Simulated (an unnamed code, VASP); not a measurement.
# Two plane-wave programs on K

```
CELL_PARAMETERS angstrom
0.00000 3.29012 3.39187
3.39187 0.00000 3.39187
3.39187 3.29012 0.00000
ATOMIC_POSITIONS crystal
K 0.00000 0.00000 0.00000
```

Change from the starting cell: strain -0.0300 x Voigt [0, 1, 0, 0, 0, 0], atoms carried along.

Alike in both runs: task single point; functional PBE; dispersion D3(BJ); k mesh 12 × 12 × 12; occupations gaussian, width 0.15 eV; no spin polarisation.

|  | VASP | unnamed code |
| --- | --- | --- |
| version | VASP 6.6.1 | unnamed code |
| potentials or method | VASP PAW PBE potentials, release 64 (K_sv) | scalar-relativistic, plane waves, PAW |
| plane-wave cutoff (eV) | 520 | 420 |
| valence electrons in the cell | 9 | 9 |

|  | VASP | unnamed code | unnamed code less VASP |
| --- | --- | --- | --- |
| gap on the k mesh at the Fermi level (eV) | none | none | - |
| pressure (GPa) | -0.3 | -0.3 | +0.01 |

A gap of «none» marks a metal or a gap that the smearing closes.
